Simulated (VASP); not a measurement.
Set up this calculation in VASP 6.6.1, as the native input.

```
Task                   : single point
Functional             : PBEsol
Potentials or basis    : VASP PAW PBE potentials, release 64 (Mn_pv, Sn_d)
Cutoff                 : 520 eV
k mesh                 : 8 × 8 × 8
Occupations            : gaussian, width 0.1 eV
Spin                   : no spin polarisation
Dipole correction      : no
Further INCAR settings : ALGO = Fast; EDIFF = 1e-07; NBANDS = 50
```

The structure of MnSn2 lies in POSCAR:

```
MnSn2
1.0
   -3.2379691732      3.2379691732      2.5776557953
    3.2379691732     -3.2379691732      2.5776557953
    3.2379691732      3.2379691732     -2.5776557953
Mn Sn
2 4
Direct
    0.7500000000      0.7500000000      0.0000000000
    0.2500000000      0.2500000000      0.0000000000
    0.1617389603      0.6617389603      0.8234779207
    0.6617389603      0.8382610397      0.5000000000
    0.8382610397      0.3382610397      0.1765220793
    0.3382610397      0.1617389603      0.5000000000
```

One way to write it, as run:

INCAR

```
PREC = Accurate
ENCUT = 520
EDIFF = 1E-7
ISMEAR = 0
SIGMA = 0.1
LREAL = F
LASPH = T
NELM = 100
ALGO = Fast
ISIF = 2
LWAVE = F
LCHARG = T
GGA = PS
LELF = T
LVHAR = T
NBANDS = 50
```

KPOINTS

```
regular mesh
0
Gamma
  8 8 8
```

Potentials or basis: VASP PAW PBE potentials, release 64 (Mn_pv, Sn_d).

Launch:

```sh
$ cat potpaw_PBE.64/Mn_pv/POTCAR potpaw_PBE.64/Sn_d/POTCAR > POTCAR
$ mpirun -np 1 vasp_std > vasp.out
```

Results of the run:

```yaml
Pressure: 0.0 GPa
Largest_force: 0.004 eV/Å
Band_gap_on_the_k_mesh: zero (bands 41 and 42 overlap by 0.66 eV)
```

Caveat: the PAW data sets were made with another functional, which shifts forces and pressure a little; spin-orbit coupling is left out, which moves the levels of the heavy elements; the run has no spin polarisation.

Wall time 14 min on 1 thread of AMD EPYC 7R43 64-Core Processor (Zen 3), with other jobs on the host, peak memory 0.36 GiB.
